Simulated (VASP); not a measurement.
Re: single point with PBEsol

The system is Re.

```
Re
1.0
     0.00000    2.00462    1.94538
     2.00462    0.00000    1.94538
     2.00462    2.00462    0.00000
Re
1
Direct
  0.00000 0.00000 0.00000
```

This cell differs from its parent crystal: strain +0.015 along x and y, -0.015 along z.

```json
{
 "Program": "VASP 6.6.1",
 "Task": "single point",
 "Functional": "PBEsol",
 "Potentials or basis": "VASP PAW PBE potentials, release 64 (Re)",
 "Cutoff": "520 eV",
 "k mesh": "20 × 20 × 20",
 "Occupations": "gaussian, width 0.15 eV",
 "Spin": "no spin polarisation"
}
```

```yaml
Pressure: -23.2 GPa
Band_gap_on_the_k_mesh: zero (an odd number of electrons rules out a gap without spin polarisation)
```

Stress tensor (GPa, compression positive):
```
-25.71   0.00   0.00
  0.00 -25.71   0.00
  0.00   0.00 -18.33
```

Levels at points of the mesh, in eV from the Fermi level:
```
           k point  band 2  band 3  band 4  band 5  band 6  band 7
(0.00, 0.00, 0.00)   -1.89   -1.89   -1.50    0.86    1.39   13.90
(0.50, 0.00, 0.00)   -2.17   -1.73    0.12    3.34    3.60    9.09
(0.50, 0.50, 0.00)   -5.53    2.96    3.39    4.16    4.16   11.45
(0.50, 0.00, 0.50)   -5.47    2.35    3.41    3.93    4.34   11.68
```

Wall time 2 min on 1 thread of Oxide Virtual Turin-like Processor, on a shared host, peak memory 0.2 GiB.

Caveat: the cell differs from its parent crystal (strain +0.015 along x and y, -0.015 along z); the stress differs along the axes, from -26 to -18 GPa; the PAW data sets were made with another functional, which shifts forces and pressure a little; spin-orbit coupling is left out, which moves the levels of the heavy elements.
